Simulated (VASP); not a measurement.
Write the native input for VASP 6.6.1 that does the following.

```yaml
Task: single point
Functional: PBE
Potentials_or_basis: VASP PAW PBE potentials, release 64 (Al, Tl_d, Cl)
Cutoff: 520 eV
k_mesh: 4 × 4 × 4
Occupations: gaussian, width 0.1 eV
Spin: no spin polarisation
Dipole_correction: no
Further_INCAR_settings: ALGO = Normal; EDIFF = 1e-06; NBANDS = 31
```

The structure of Al5TlCl2 lies in POSCAR:

```
Al5TlCl2
1.0
    6.0752290645      0.0000000000      0.0000000000
    0.0000000000      6.0752290645      0.0000000000
    0.0000000000      0.0000000000      6.5622317977
Al Tl Cl
5 1 2
Direct
    0.7751508015      0.7751508015      0.6644639104
    0.2248491985      0.2248491985      0.6644639104
    0.2248491985      0.7751508015      0.6644639104
    0.7751508015      0.2248491985      0.6644639104
    0.5000000000      0.5000000000      0.8228374395
    0.5000000000      0.5000000000      1.2629413314
    0.5000000000      0.0000000000      0.3333859188
    0.0000000000      0.5000000000      0.3333859188
```

The cell was generated, and may not be a known phase.

The input as run:

INCAR

```
PREC = Accurate
ENCUT = 520
EDIFF = 1E-6
ISMEAR = 0
SIGMA = 0.1
LREAL = F
LASPH = T
NELM = 100
ALGO = Normal
ISIF = 2
LWAVE = F
LCHARG = F
GGA = PE
NBANDS = 31
```

KPOINTS

```
Automatic mesh
0
Gamma
  4 4 4
```

Potentials or basis: VASP PAW PBE potentials, release 64 (Al, Tl_d, Cl).

Launch:

```sh
$ cat potpaw_PBE.64/Al/POTCAR potpaw_PBE.64/Tl_d/POTCAR potpaw_PBE.64/Cl/POTCAR > POTCAR
$ mpirun -np 1 vasp_std > vasp.out
```

Results of the run:

```yaml
Pressure: 0.1 GPa
Largest_force: 0.014 eV/Å
Band_gap_on_the_k_mesh: zero (bands 21 and 22 overlap by 1.13 eV)
```

Caveat: spin-orbit coupling is left out, which moves the levels of the heavy elements.

Run time: 2.1 min on 1 thread of Intel(R) Xeon(R) Platinum 8488C (Sapphire Rapids) (shared host), peak memory 0.39 GiB.
